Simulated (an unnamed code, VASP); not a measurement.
## One calculation of Li, two programs

Contents of INCAR:

```
PREC     = Accurate       # precision mode
ENCUT    = 600            # plane-wave cutoff, eV
EDIFF    = 1E-6           # SCF threshold, eV
ISMEAR   = 0              # smearing method
SIGMA    = 0.1            # smearing width, eV
LREAL    = F              # projectors in reciprocal space
LASPH    = T              # aspherical terms in the spheres
NELM     = 60             # most SCF steps
ALGO     = Fast           # electronic algorithm
ISIF     = 3              # what is computed and relaxed
LWAVE    = F              # write WAVECAR
LCHARG   = F              # write CHGCAR
GGA      = PS             # functional
IBRION   = 2              # ionic algorithm
NSW      = 80             # ionic steps
EDIFFG   = -0.01          # ionic threshold
```

The input KPOINTS:

```
regular mesh
0
Gamma
  18 18 4
```

POSCAR

```
Li
1.0
    3.0535316263      0.0000000000      0.0000000000
   -1.5267658131      2.6444359597      0.0000000000
    0.0000000000      0.0000000000      9.8851169729
Li
4
Direct
    0.0000000000      0.0000000000      0.0000000000
    0.0000000000      0.0000000000      0.5000000000
    0.3333333333      0.6666666667      0.2500000000
    0.6666666667      0.3333333333      0.7500000000
```

Input for the unnamed code:

```yaml
crystal:
  lattice:
    - [3.0535316263, 0.0, 0.0]
    - [-1.5267658131, 2.6444359597, 0.0]
    - [0.0, 0.0, 9.8851169729]
  atoms:
    - { symbol: Li, position: [0.0, 0.0, 0.0] }
    - { symbol: Li, position: [0.0, 0.0, 0.5] }
    - { symbol: Li, position: [0.3333333333, 0.6666666667, 0.25] }
    - { symbol: Li, position: [0.6666666667, 0.3333333333, 0.75] }
basis:
  ecutwfc: 420
kpoints:
  mp_grid: { grid: [18, 18, 4] }
hamiltonian:
  xc: pbesol
scf:
  occupations: { method: gaussian, width: 0.1 }
output:
  forces: true
  stress: true
  eigenvalues: true
relax:
  adjacent_minimum: "off"
  f_tol: 0.01
  max_steps: 60
  cell: { stress_tol: 0.1 }
```

Alike in both runs: task relaxation of cell and atoms; functional PBEsol; k mesh 18 × 18 × 4; occupations gaussian, width 0.1 eV; no spin polarisation.

|  | VASP | unnamed code |
| --- | --- | --- |
| version | VASP 6.6.1 | unnamed code |
| potentials or method | VASP PAW PBE potentials, release 64 (Li_sv) | scalar-relativistic, plane waves, PAW |
| plane-wave cutoff (eV) | 600 | 420 |
| valence electrons in the cell | 12 | 12 |

```csv
,VASP,unnamed code,unnamed code less VASP
"gap on the k mesh at the Fermi level, each at its own relaxed structure (eV)",none,none,-
relaxed volume (Å³/atom),20.06,20.20,+0.139
relaxed length of the cell vector where the two differ most in proportion (Å),3.040,3.051,+0.0104
```

VASP's potentials were made for PBE, not for PBEsol. A gap of «none» marks a metal or a gap that the smearing closes.

Noted on VASP's run: the cutoff is under 1.25 times that of the potentials, so the pressure is a little rough.

Cost of the runs:

- unnamed code: 15 s of wall time on 1 thread of an Arm Neoverse V2, started by `dft run input.yaml --threads 1 --pin off --max-ram 2560MiB --backend cpu --events-out ev --progress --plain --runs-dir out`.

Each run was timed once on a shared host, so it is rough. The unnamed code's time covers its whole relaxation, of 4 steps. The unnamed code was a development build. These times show the scale of the cost.
